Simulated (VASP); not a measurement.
# Zn31S32 (a cell with a defect) in VASP: single point with HSE06

Aim: the single point of Zn31S32 (a cell with a defect) with HSE06.

Program: VASP 6.6.1. These are calculated values, not measurements. Logs are shortened: lines on timing, memory, paths and dates and some standing lists are left out, and cuts for length are marked.

## 1. The cell of the first run

The cell holds a defect, 63 atoms: a = 10.713 Å, b = 10.713 Å, c = 10.713 Å, α = 90.00°, β = 90.00°, γ = 90.00°.

## 2. Single point, HSE06

POSCAR

```
Zn31S32
1.0
   10.7125360000      0.0000000000      0.0000000000
    0.0000000000     10.7125360000      0.0000000000
    0.0000000000      0.0000000000     10.7125360000
Zn S
31 32
Direct
    0.9997650000      0.0002360000      0.0005850000
    0.9997320000      0.0000340000      0.5008600000
    0.9995240000      0.5005090000      0.0001840000
    0.9997620000      0.5001320000      0.5004790000
    0.5000250000      0.9997280000      0.0006210000
    0.5000140000      0.9998970000      0.5007130000
    0.4996360000      0.5000200000      0.0006100000
    0.2510480000      0.2511220000      0.0007000000
    0.2549930000      0.2551500000      0.5059720000
    0.2505240000      0.7491700000      0.0005920000
    0.2546190000      0.7453090000      0.4954410000
    0.7488380000      0.2510580000      0.0005130000
    0.7452840000      0.2550800000      0.4954440000
    0.7487000000      0.7491220000      0.0005530000
    0.7438050000      0.7439960000      0.5061930000
    0.2509580000      0.0005510000      0.2516730000
    0.2507990000      0.9998000000      0.7497490000
    0.2551280000      0.5061720000      0.2558370000
    0.2545870000      0.4947880000      0.7459690000
    0.7490540000      0.0001010000      0.2518480000
    0.7487440000      0.9997960000      0.7495390000
    0.7451360000      0.4946470000      0.2554720000
    0.7436330000      0.5056160000      0.7445630000
    0.0002580000      0.2514460000      0.2516410000
    0.9996950000      0.2510000000      0.7496550000
    0.9996100000      0.7494150000      0.2516920000
    0.9995100000      0.7490580000      0.7495080000
    0.5053590000      0.2552730000      0.2555610000
    0.4946850000      0.2547870000      0.7459940000
    0.4946810000      0.7452220000      0.2554870000
    0.5051710000      0.7439520000      0.7448010000
    0.1247260000      0.1250700000      0.1255030000
    0.1247210000      0.1248700000      0.6252280000
    0.1241810000      0.6246160000      0.1254170000
    0.1252140000      0.6248050000      0.6254760000
    0.6244800000      0.1246300000      0.1253400000
    0.6247510000      0.1256620000      0.6253210000
    0.6245410000      0.6247090000      0.1260780000
    0.6168920000      0.6174270000      0.6178340000
    0.3744400000      0.3749750000      0.1266200000
    0.3797970000      0.3799540000      0.6211440000
    0.3747190000      0.8748530000      0.1254410000
    0.3745340000      0.8739170000      0.6253970000
    0.8747690000      0.3752350000      0.1251280000
    0.8737470000      0.3749340000      0.6254550000
    0.8743150000      0.8748800000      0.1252400000
    0.8739740000      0.8743710000      0.6245420000
    0.3750320000      0.1258450000      0.3756180000
    0.3750180000      0.1245690000      0.8755380000
    0.3801810000      0.6203730000      0.3810780000
    0.3742140000      0.6248240000      0.8746250000
    0.8749810000      0.1249930000      0.3756420000
    0.8743200000      0.1248450000      0.8751710000
    0.8736240000      0.6249030000      0.3751860000
    0.8736740000      0.6243590000      0.8746770000
    0.1258090000      0.3751480000      0.3755830000
    0.1243500000      0.3751300000      0.8756380000
    0.1246160000      0.8751240000      0.3756770000
    0.1243220000      0.8747130000      0.8752500000
    0.6200950000      0.3800320000      0.3807370000
    0.6244700000      0.3747530000      0.8745660000
    0.6246520000      0.8739170000      0.3751560000
    0.6238390000      0.8742370000      0.8746990000
```

INCAR.step1

```
SYSTEM = Zn31S32
  ALGO = Normal
  EDIFF = 1E-5
  ENCUT = 400
  GGA = PE
  GGA_COMPAT = .False.
  ISIF = 2
  ISMEAR = -1
  ISYM = -1
  KPAR = 1
  LASPH = .True.
  LREAL = Auto
  LWAVE = .True.
  NBANDS = 319
  NELECT = 566.0
  NELM = 120
  PREC = Accurate
  SIGMA = 0.05
```

INCAR.step2

```
SYSTEM = Zn31S32
  ALGO = Normal
  EDIFF = 1E-6
  ENCUT = 400
  GGA = PE
  GGA_COMPAT = .False.
  HFSCREEN = 0.2079
  ISIF = 2
  ISMEAR = -1
  ISTART = 1
  ISYM = -1
  KPAR = 1
  LASPH = .True.
  LCHARG = .True.
  LELF = .True.
  LHFCALC = .True.
  LREAL = Auto
  LVHAR = .True.
  LWAVE = .False.
  NBANDS = 319
  NELECT = 566.0
  NELM = 120
  PREC = Accurate
  PRECFOCK = Fast
  SIGMA = 0.05
```

KPOINTS

```
explicit points
1
Reciprocal
  0.25000000   0.25000000   0.25000000 1
```

Potentials or basis: VASP PAW PBE potentials, release 64 (Zn, S).

Command:

```
> cat potpaw_PBE.64/Zn/POTCAR potpaw_PBE.64/S/POTCAR > POTCAR
> cp INCAR.step1 INCAR
> mpirun -np 4 vasp_std > vasp.out
> cp INCAR.step2 INCAR
> mpirun -np 4 vasp_std > vasp.out
```

OUTCAR:

```text
SYSTEM = Zn31S32
   EDIFF = 1E-6
   ENCUT = 400
   GGA = PE
   HFSCREEN = 0.2079
   ISIF = 2
   ISMEAR = -1
   ISTART = 1
   ISYM = -1
   LASPH = .True.
   LHFCALC = .True.
   LREAL = Auto
   NELECT = 566.0
   NELM = 120
   PREC = Accurate
   PRECFOCK = Fast

 ion  position               nearest neighbor table
   1  1.000  0.000  0.001-  32 2.32  59 2.32  46 2.32  53 2.32
   2  1.000  0.000  0.501-  33 2.31  52 2.32  58 2.32  47 2.32
   3  1.000  0.501  0.000-  34 2.31  57 2.32  44 2.32  55 2.32
   4  1.000  0.500  0.500-  35 2.32  56 2.33  45 2.33  54 2.33
   5  0.500  1.000  0.001-  36 2.31  49 2.32  42 2.32  63 2.32
   6  0.500  1.000  0.501-  37 2.32  48 2.33  43 2.33  62 2.33
[... 30 lines left out ...]
  37  0.625  0.126  0.625-  21 2.31   6 2.32  13 2.35  29 2.35
  38  0.625  0.625  0.126-  14 2.31   7 2.32  30 2.35  22 2.35
  39  0.617  0.617  0.618-  15 2.26  31 2.26  23 2.26
  40  0.374  0.375  0.127-   8 2.31   7 2.33  28 2.35  18 2.35
  41  0.380  0.380  0.621-   9 2.26  19 2.26  29 2.26
  42  0.375  0.875  0.125-  10 2.32   5 2.32  16 2.32  30 2.35
  43  0.375  0.874  0.625-  17 2.31   6 2.33  11 2.34  31 2.35
  44  0.875  0.375  0.125-  12 2.32   3 2.32  24 2.32  22 2.35
  45  0.874  0.375  0.625-  25 2.31   4 2.33  13 2.34  23 2.35
  46  0.874  0.875  0.125-   1 2.32  14 2.33  20 2.33  26 2.33
  47  0.874  0.874  0.625-   2 2.32  21 2.32  27 2.32  15 2.35
  48  0.375  0.126  0.376-  16 2.31   6 2.33   9 2.35  28 2.35
  49  0.375  0.125  0.876-  17 2.32   5 2.32   8 2.32  29 2.35
  50  0.380  0.620  0.381-  18 2.26  11 2.26  30 2.26
  51  0.374  0.625  0.875-  10 2.31   7 2.33  19 2.34  31 2.35
  52  0.875  0.125  0.376-  20 2.32   2 2.32  24 2.32  13 2.35
  53  0.874  0.125  0.875-   1 2.32  21 2.33  12 2.33  25 2.33
  54  0.874  0.625  0.375-  26 2.31   4 2.33  22 2.34  15 2.35
  55  0.874  0.624  0.875-   3 2.32  14 2.32  27 2.32  23 2.35
  56  0.126  0.375  0.376-  24 2.31   4 2.33   9 2.35  18 2.35
  57  0.124  0.375  0.876-   3 2.32  25 2.32   8 2.32  19 2.35
  58  0.125  0.875  0.376-  26 2.32   2 2.32  16 2.32  11 2.35
  59  0.124  0.875  0.875-   1 2.32  27 2.33  17 2.33  10 2.33
  60  0.620  0.380  0.381-  28 2.26  13 2.26  22 2.26
  61  0.624  0.375  0.875-  12 2.31   7 2.33  29 2.34  23 2.35
  62  0.625  0.874  0.375-  20 2.31   6 2.33  30 2.34  15 2.35
  63  0.624  0.874  0.875-   5 2.32  21 2.32  14 2.32  31 2.35

IMPORTANT INFORMATION: All symmetrisations will be switched off!
NOSYMM: (Re-)initialisation of all symmetry stuff for point group C_1.

----------------------------------------------------------------------------------------

                                     Primitive cell

  volume of cell :    1229.3538

  direct lattice vectors                    reciprocal lattice vectors
    10.712536000  0.000000000  0.000000000     0.093348578  0.000000000  0.000000000
     0.000000000 10.712536000  0.000000000     0.000000000  0.093348578  0.000000000
     0.000000000  0.000000000 10.712536000     0.000000000  0.000000000  0.093348578

  length of vectors
    10.712536000 10.712536000 10.712536000     0.093348578  0.093348578  0.093348578

  position of ions in fractional coordinates (direct lattice)
     0.999765000  0.000236000  0.000585000
     0.999732000  0.000034000  0.500860000
     0.999524000  0.500509000  0.000184000
     0.999762000  0.500132000  0.500479000
     0.500025000  0.999728000  0.000621000
     0.500014000  0.999897000  0.500713000
[... 55 lines left out ...]
     0.624652000  0.873917000  0.375156000
     0.623839000  0.874237000  0.874699000

  ion indices of the primitive-cell ions
   primitive index   ion index
                 1           1
                 2           2
                 3           3
                 4           4
                 5           5
                 6           6
[... 55 lines left out ...]
                62          62
                63          63

----------------------------------------------------------------------------------------

 KPOINTS: explicit points

Read explicit list of k-points.

 Found      1 k-points:

 Following reciprocal coordinates:
            Coordinates               Weight
  0.250000  0.250000  0.250000      1.000000
   k-points           NKPTS =      1   k-points in BZ     NKDIM =      1   number of bands    NBANDS=    320
   number of dos      NEDOS =    301   number of ions     NIONS =     63
   total plane-waves  NPLWV = 343000
   dimension x,y,z NGX =    70 NGY =   70 NGZ =   70
   dimension x,y,z NGXF=   140 NGYF=  140 NGZF=  140
   ions per type =              31  32
   NGX,Y,Z   is equivalent  to a cutoff of  10.86, 10.86, 10.86 a.u.
   NGXF,Y,Z  is equivalent  to a cutoff of  21.73, 21.73, 21.73 a.u.
 SYSTEM =  Zn31S32
   PREC   = accura    normal or accurate (medium, high low for compatibility)
   ISTART =      1    job   : 0-new  1-cont  2-samecut
   ICHARG =      0    charge: 1-file 2-atom 10-const
   ISPIN  =      1    spin polarized calculation?
   LNONCOLLINEAR =      F non collinear calculations
   LSORBIT =      F    spin-orbit coupling
   LASPH  =      T    aspherical Exc in radial PAW
   ENCUT  =  400.0 eV  29.40 Ry    5.42 a.u.  17.47 17.47 17.47*2*pi/ulx,y,z
   NELM   =    120;   NELMIN=  2; NELMDL=  0     # of ELM steps
   EDIFF  = 0.1E-05   stopping-criterion for ELM
   LREAL  =      T    real-space projection
   EDIFFG = 0.1E-04   stopping-criterion for IOM
   NSW    =      0    number of steps for IOM
   IBRION =     -1    ionic relax: 0-MD 1-quasi-New 2-CG
   NFREE  =      0    steps in history (QN), initial steepest desc. (CG)
   ISIF   =      2    stress and relaxation
   ISYM   =     -1    0-nonsym 1-usesym 2-fastsym
   POTIM  = 0.5000    time-step for ionic-motion
   TEBEG  =    0.0;   TEEND  =   0.0 temperature during run
   PSTRESS=    0.0 pullay stress
   NELECT =     566.0000    total number of electrons
   NUPDOWN=      -1.0000    fix difference up-down
   EMIN   =  10.00;   EMAX   =-10.00  energy-range for DOS
   EFERMI =   0.00;   METHOD = LEGACY
   ISMEAR =    -1;   SIGMA  =   0.05  broadening in eV -4-tet -1-fermi 0-gaus
   EFERMI_NEDOS =   21; number of points for ismear=-14 and -15
   IALGO  =     38    algorithm
   IMIX   =      1    mixing-type and parameters
     AMIX     =   0.40;   BMIX     =  1.00
     AMIX_MAG =   1.60;   BMIX_MAG =  1.00
  volume/ion in A,a.u.               =      19.51       131.68
  Fermi-wavevector in a.u.,A,eV,Ry     =   1.264119  2.388839 21.742073  1.597997
  Thomas-Fermi vector in A             =   2.397441
   LORBIT       =      0    0 simple, 1 ext, 2 COOP (PROOUT), +10 PAW based schemes
   GGA     = PE    functional components
   LHFCALC =     T    Hartree Fock is set to
   PRECFOCK=fast      Normal, Fast or Accurate (Low or Medium for compatibility)
   ENCUT4O =  -1.0   cutoff for four orbital integrals eV
   NKREDX  =     1    reduce k-point grid by
   NKREDY  =     1    reduce k-point grid by
   NKREDZ  =     1    reduce k-point grid by
   AEXX    =    0.2500 exact exchange contribution
   HFSCREEN=    0.2079 screening length (either q_TF or 0.3 A-1)
   HFSCREENC=   0.2079 screening length for correlation (either q_TF or 0.3 A-1)
   ENCUTFOCK=  -1.0 apply spherical cutoff to Coloumb kernel
   IVDW    =     0    specifies the selected vdW correction
   LEPSILON=     F    determine dielectric tensor
   LRPA    =     F    only Hartree local field effects (RPA)
 non-spin polarized calculation
  energy-cutoff  :      400.00
  volume of cell :     1229.35
 maximum number of plane-waves:     22331
 NGX is ok and might be reduce to    70

 number of electron     566.0000025 magnetization

 Free energy of the ion-electron system (eV)
  ---------------------------------------------------
  ext. energy  EPLUGINS =         0.00000000
  ---------------------------------------------------
  free energy    TOTEN  =      -257.90249809 eV

  energy without entropy =     -257.90249809  energy(sigma->0) =     -257.90249809

 E-fermi :   2.8739     XC(G=0):  -8.0405

 val. band max:        1.6299767647   @ k =   0.2500   0.2500   0.2500
 cond. band min:       5.8048825369   @ k =   0.2500   0.2500   0.2500
 fundamental gap:      4.1749057721
 Fermi energy:         2.8738673377

 k-point     1 :       0.2500    0.2500    0.2500
  band No.  band energies     occupation
      1     -12.8860      2.00000
      2     -12.5729      2.00000
      3     -12.5726      2.00000
      4     -12.5348      2.00000
      5     -12.3076      2.00000
      6     -12.3074      2.00000
[... 287 lines left out ...]
    294       6.9277      0.00000
    295       6.9606      0.00000
 [bands above 295 left out]

------------------------ aborting loop because EDIFF is reached ----------------------------------------

  FORCE on cell =-STRESS in cart. coord.  units (eV):
  Direction    XX          YY          ZZ          XY          YZ          ZX
  --------------------------------------------------------------------------------------
  -------------------------------------------------------------------------------------
  Total       33.4945860     33.5027397     33.4755639     -1.6248977     -1.5945471     -1.6604436
  in kB       43.6524188     43.6630452     43.6276280     -2.1176770     -2.0781220     -2.1640028
  external PRESSURE =      43.6476973 kB  Pullay stress =       0.0000000 kB

 VOLUME and BASIS-vectors are now :
 -----------------------------------------------------------------------------
  energy-cutoff  :      400.00
  volume of cell :     1229.35
      direct lattice vectors                 reciprocal lattice vectors
    10.712536000  0.000000000  0.000000000     0.093348578  0.000000000  0.000000000
     0.000000000 10.712536000  0.000000000     0.000000000  0.093348578  0.000000000
     0.000000000  0.000000000 10.712536000     0.000000000  0.000000000  0.093348578

 POSITION                                       TOTAL-FORCE (eV/Angst)
 -----------------------------------------------------------------------------------
     10.71002      0.00253      0.00627        -0.003285     -0.003104     -0.005425
     10.70967      0.00036      5.36548        -0.000283     -0.004454     -0.013112
     10.70744      5.36172      0.00197        -0.010370     -0.013375     -0.004745
     10.70999      5.35768      5.36140        -0.009175     -0.004327     -0.005380
      5.35654     10.70962      0.00665        -0.007035     -0.007596     -0.012657
      5.35642     10.71143      5.36391        -0.005522     -0.007098     -0.012091
[... 55 lines left out ...]
      6.69161      9.36187      4.01887         0.024835      0.029512      0.005263
      6.68290      9.36530      9.37024         0.009161      0.009462      0.024018
 -----------------------------------------------------------------------------------
    total drift:                                0.016964     -0.015621     -0.061768

  FREE ENERGIE OF THE ION-ELECTRON SYSTEM (eV)
  ---------------------------------------------------
  free  energy   TOTEN  =      -257.9024980932 eV

  energy  without entropy=     -257.9024980931  energy(sigma->0) =     -257.90249809
```

Run time: 15 min. Hardware: 4 MPI ranks of Intel Xeon 6975P-C (Granite Rapids), shared host; peak memory 0.69 GiB.

Results:

* Free energy: -257.9025 eV
* Largest force: 0.046 eV/Å

Forces in eV/Å, atoms in the order of the input:
```
Zn  -0.003 -0.003 -0.005
Zn   0.000 -0.004 -0.013
Zn  -0.010 -0.013 -0.005
Zn  -0.009 -0.004 -0.005
Zn  -0.007 -0.008 -0.013
Zn  -0.006 -0.007 -0.012
Zn  -0.007 -0.009 -0.011
Zn  -0.004  0.002 -0.002
Zn   0.028  0.024  0.004
Zn   0.002 -0.011 -0.007
Zn   0.018 -0.030  0.002
Zn  -0.010  0.004 -0.009
Zn  -0.035  0.014 -0.001
Zn  -0.018 -0.011 -0.006
Zn  -0.029 -0.021 -0.018
Zn   0.008 -0.005  0.009
Zn   0.004 -0.005 -0.013
Zn   0.010 -0.017  0.023
Zn   0.015 -0.005 -0.035
Zn  -0.013 -0.010 -0.003
Zn  -0.010  0.005 -0.012
Zn  -0.038  0.005  0.018
Zn  -0.032 -0.012 -0.028
Zn  -0.006  0.005  0.000
Zn  -0.008  0.007 -0.011
Zn  -0.011 -0.010 -0.002
Zn  -0.004 -0.007 -0.013
Zn   0.001  0.014  0.026
Zn  -0.003  0.019 -0.039
Zn  -0.004 -0.030  0.019
Zn  -0.013 -0.025 -0.032
S    0.001 -0.002 -0.006
S   -0.019 -0.016  0.004
S    0.007  0.014 -0.007
S   -0.004  0.027  0.017
S   -0.004  0.003 -0.005
S    0.019 -0.015  0.028
S    0.023  0.025 -0.004
S    0.009 -0.003  0.012
S    0.002 -0.003 -0.023
S    0.022  0.025 -0.031
S    0.006  0.021 -0.012
S   -0.011  0.029  0.026
S    0.017 -0.006  0.000
S    0.028 -0.012  0.022
S    0.014  0.001  0.006
S    0.014  0.005  0.016
S   -0.026 -0.012 -0.020
S   -0.009 -0.004  0.027
S    0.016 -0.029  0.013
S   -0.001  0.022  0.031
S    0.015 -0.008  0.005
S    0.009 -0.009  0.005
S    0.030  0.019 -0.001
S    0.025  0.004  0.016
S   -0.014 -0.009 -0.020
S    0.000 -0.003  0.013
S   -0.012  0.015  0.003
S    0.000  0.005  0.005
S   -0.024  0.031  0.016
S    0.024 -0.005  0.029
S    0.025  0.030  0.005
S    0.009  0.009  0.024
```

Caveat: the cell carries a net charge on a neutralising background, which shifts energy and pressure; the cell is charged against a uniform background, so pressure and absolute levels hang on convention; the PAW data sets were made with another functional, which shifts forces and pressure a little.
